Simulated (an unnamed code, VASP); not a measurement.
## Ta2NbN3 in VASP and in the unnamed code

```xyz
6
Lattice="5.2280 0.0000 0.0000 -2.6140 4.5276 0.0000 0.0000 0.0000 2.9187" Properties=species:S:1:pos:R:3 pbc="T T T"
Ta    0.0000    3.0184    1.4594
Ta    2.6140    1.5092    1.4594
Nb    0.0000    0.0000    0.0000
N     2.0632    0.0000    0.0000
N    -1.0316    1.7868    0.0000
N     1.5824    2.7408    0.0000
```

Alike in both runs: functional PBE; k mesh 6 × 6 × 10; occupations gaussian, width 0.1 eV; no spin polarisation.

The unnamed code relaxed the structure, and its values are those at the end. VASP's run is a single point on that final structure, the one shown.

|  | VASP | unnamed code |
| --- | --- | --- |
| version | VASP 6.6.1 | unnamed code |
| potentials or method | VASP PAW PBE potentials, release 64 (Ta_sv_GW, Nb_sv, N) | scalar-relativistic, plane waves, PAW |
| plane-wave cutoff (eV) | 700 | 420 |
| valence electrons in the cell | 54 | 54 |

|  | VASP | unnamed code | unnamed code less VASP |
| --- | --- | --- | --- |
| gap on the k mesh at the Fermi level (eV) | none | none | - |
| pressure (GPa) | -0.2 | 0.0 | +0.18 |
| rms of the force components (eV/Å) | 0.009 | 0.002 | -0.0071 |

A gap of «none» marks a metal or a gap that the smearing closes. The functional is the same, so the differences come from potentials, cutoffs and numerics.

Spin-orbit coupling is off throughout.

Time and hardware:

- unnamed code: 35 s of wall time on 1 thread of an Intel Xeon Platinum 8488C (Sapphire Rapids), started by `dft run input.yaml --threads 1 --pin off --max-ram 2560MiB --backend cpu --events-out ev --progress --plain --runs-dir out`.

Each time is that of a single run on a host shared with other jobs, which can slow it. The unnamed code's time covers its whole relaxation, of 5 steps. The unnamed code was a development build. These times show the scale of the cost.
